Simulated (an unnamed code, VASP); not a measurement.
# One calculation of OsO, two programs

```
Os O
1.0
     2.79054    0.00000    0.00000
    -1.39527    2.41668    0.00000
     0.00000    0.00000    3.68479
Os O
1 1
Cartesian
  0.0000 0.0000 1.8424
  0.0000 0.0000 0.0000
```

Alike in both runs: functional PBE; k mesh 24 × 24 × 16; occupations gaussian, width 0.1 eV; no spin polarisation.

The unnamed code relaxed the structure, and its values are those at the end. VASP's run is a single point on that final structure, the one shown.

|  | VASP | unnamed code |
| --- | --- | --- |
| version | VASP 6.6.1 | unnamed code |
| potentials or method | VASP PAW PBE potentials, release 64 (Os_sv_GW, O) | scalar-relativistic, plane waves, PAW |
| plane-wave cutoff (eV) | 700 | 420 |
| valence electrons in the cell | 22 | 22 |

|  | VASP | unnamed code | unnamed code less VASP |
| --- | --- | --- | --- |
| gap on the k mesh at the Fermi level (eV) | none | none | - |
| pressure (GPa) | 0.3 | 0.0 | -0.31 |

A gap of «none» marks a metal or a gap that the smearing closes.

Spin-orbit coupling is off throughout.

Run times:

|  | unnamed code | VASP |
| --- | --- | --- |
| wall time | 18 s | not given |
| run on | 1 thread | 1 core |
| processor | AMD EPYC 7R13 (Zen 3) | Intel Xeon 6975P-C (Granite Rapids) |
| launch command | `dft run input.yaml --threads 1 --pin off --max-ram 2048MiB --backend cpu --events-out ev --progress --plain --runs-dir out` | `mpirun -np 1 vasp_std > vasp.out` |

Each time is that of a single run on a shared host, so it is rough. The unnamed code's time covers its whole relaxation, of 2 steps. The unnamed code was a development build.
